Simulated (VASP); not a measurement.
A run of VASP 6.6.1 is set up as follows.

Contents of INCAR:

```
SYSTEM = Na2GeBr6
PREC     = Accurate       ! precision mode
ENCUT    = 500            ! plane-wave cutoff, eV
EDIFF    = 1E-6           ! SCF threshold, eV
ISMEAR   = -1             ! smearing method
SIGMA    = 0.0325         ! smearing width, eV
LREAL    = .False.        ! projectors in reciprocal space
LASPH    = .True.         ! aspherical terms in the spheres
NELM     = 120            ! most SCF steps
ALGO     = Normal         ! electronic algorithm
ISIF     = 2              ! what is computed and relaxed
LWAVE    = .False.        ! write WAVECAR
LCHARG   = .False.        ! write CHGCAR
GGA      = PE             ! functional
NELECT   = 68.0         
NBANDS   = 45             ! bands
GGA_COMPAT= .False.
```

File KPOINTS:

```
Automatic mesh
0
Gamma
  6 6 6
  0 0 0
```

The input POSCAR:

```
Na2GeBr6
1.0
    0.0000000000      4.9206720000      4.9206720000
    4.9206720000      0.0000000000      4.9206720000
    4.9206720000      4.9206720000      0.0000000000
Br Ge Na
6 1 2
Direct
    0.7453500000      0.2546500000      0.2546500000
    0.2546500000      0.7453500000      0.2546500000
    0.2546500000      0.7453500000      0.7453500000
    0.7453500000      0.2546500000      0.7453500000
    0.2546500000      0.2546500000      0.7453500000
    0.7453500000      0.7453500000      0.2546500000
    0.5000000000      0.5000000000      0.5000000000
    0.2500000000      0.2500000000      0.2500000000
    0.7500000000      0.7500000000      0.7500000000
```

Potentials or basis: VASP PAW PBE potentials, release 64 (Br, Ge_d, Na_pv).

Run with:

```sh
$ cat potpaw_PBE.64/Br/POTCAR potpaw_PBE.64/Ge_d/POTCAR potpaw_PBE.64/Na_pv/POTCAR > POTCAR
$ mpirun -np 1 vasp_std > vasp.out
```

Task: Predict the largest force.

Result: 0.630 eV/Å.

Forces on the atoms (eV/Å):
```
Br  -0.630  0.000  0.000
Br   0.000 -0.630  0.000
Br   0.630  0.000  0.000
Br   0.000  0.630  0.000
Br   0.000  0.000 -0.630
Br   0.000  0.000  0.630
Ge   0.000  0.000  0.000
Na   0.000  0.000  0.000
Na   0.000  0.000  0.000
```

Caveat: the cell carries a net charge on a neutralising background, which shifts energy and pressure.

Time and hardware: the PBE single point behind this (9 atoms in its input) took 3.9 min (wall time) on one MPI rank of Intel Xeon (Emerald Rapids). The host was shared with other jobs, which can slow a run.
